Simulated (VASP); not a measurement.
Set up this calculation in VASP 6.6.1, as the native input.

```yaml
Task: single point
Functional: PBEsol
Potentials_or_basis: VASP PAW PBE potentials, release 64 (W_sv, S)
Cutoff: 520 eV
k_mesh: 12 × 12 × 1
Occupations: methfessel-paxton, width 0.27 eV
Spin: no spin polarisation
Dipole_correction: no
Further_INCAR_settings: ALGO = Normal; EDIFF = 1e-06; NBANDS = 49
```

The structure of WS2 lies in POSCAR:

```
WS2
1.0
    3.1829541699      0.0000000000      0.0000000000
   -1.5914770850      2.7565191702      0.0000000000
    0.0000000000      0.0000000000     28.5322178600
W S
3 6
Direct
    0.6666666667      0.3333333333      0.6592864300
    0.3333333333      0.6666666667      0.8855337800
    0.3333333333      0.6666666667      0.4343616800
    0.6666666667      0.3333333333      0.9401857300
    0.6666666667      0.3333333333      0.4890304200
    0.3333333333      0.6666666667      0.7139522100
    0.6666666667      0.3333333333      0.8308482800
    0.6666666667      0.3333333333      0.3797102500
    0.3333333333      0.6666666667      0.6046252100
```

The input as run:

INCAR

```
SYSTEM = WS2
  PREC = Accurate
  ENCUT = 520
  EDIFF = 1E-6
  ISMEAR = 1
  SIGMA = 0.27
  LREAL = .False.
  LASPH = .True.
  NELM = 60
  ALGO = Normal
  ISIF = 2
  LWAVE = .False.
  LCHARG = .True.
  GGA = PS
  LELF = .True.
  LVHAR = .True.
  NBANDS = 49
```

KPOINTS

```
regular mesh
0
Gamma
  12 12 1
  0 0 0
```

Potentials or basis: VASP PAW PBE potentials, release 64 (W_sv, S).

The run is started by

```sh
$ cat potpaw_PBE.64/W_sv/POTCAR potpaw_PBE.64/S/POTCAR > POTCAR
$ mpirun -np 1 vasp_std > vasp.out
```

Results of the run:

```yaml
Largest_force: 0.100 eV/Å
Band_gap_on_the_k_mesh: 1.33 eV (least direct gap 1.74 eV)
```

Caveat: there is no dipole correction, which matters where the two faces differ; the PAW data sets were made with another functional, which shifts forces and pressure a little; spin-orbit coupling is left out, which moves the levels of the heavy elements.

Wall time 4 min on 1 thread of Intel(R) Xeon(R) Platinum 8488C (Sapphire Rapids), with other jobs on the host, peak memory 0.43 GiB.
